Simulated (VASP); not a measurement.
Here is a VASP 6.6.1 calculation.

The input INCAR:

```
SYSTEM = Br
PREC = Accurate ; ENCUT = 600
EDIFF = 1E-7 ; ISMEAR = 0
SIGMA = 0.02 ; LREAL = .False.
LASPH = .True. ; NELM = 60
ALGO = Normal ; ISIF = 4
LWAVE = .False. ; LCHARG = .False.
GGA = PE ; IVDW = 12
IBRION = 2 ; NSW = 50
EDIFFG = -0.01
```

The input KPOINTS:

```
regular mesh
0
Gamma
  8 8 4
  0 0 0
```

POSCAR

```
Br
1.0
    3.5977032935     -2.1069371807      0.0000000000
    3.5977032935      2.1069371807      0.0000000000
    0.0000000000      0.0000000000      8.6952082391
Br
4
Direct
    0.8511687762      0.1488312238      0.1189274016
    0.6488312238      0.3511687762      0.6189274016
    0.1488312238      0.8511687762      0.8810725984
    0.3511687762      0.6488312238      0.3810725984
```

Potentials or basis: VASP PAW PBE potentials, release 64 (Br).

The run is started by

```console
$ cat potpaw_PBE.64/Br/POTCAR > POTCAR
$ mpirun -np 1 vasp_std > vasp.out
```

Question: Predict the band gap on the k mesh.

Answer: 1.35 eV (least direct gap 1.37 eV).

Question: Predict the dispersion energy per atom.

Answer: -0.216 eV.

Final structure:
```
Br
1.0
     3.63233   -2.10472    0.00000
     3.63233    2.10472    0.00000
     0.00000    0.00000    8.62136
Br
4
Cartesian
  3.6323 -1.4840 1.0241
  3.6323 -0.6208 5.3348
  3.6323 1.4840 7.5972
  3.6323 0.6208 3.2865
```

A k mesh can miss the band edges.

The PBE+D3(BJ) cell relaxation behind this (4 atoms in its input) needed 20 min of wall time on one MPI rank of Intel Xeon 8259CL. The host was shared with other jobs.
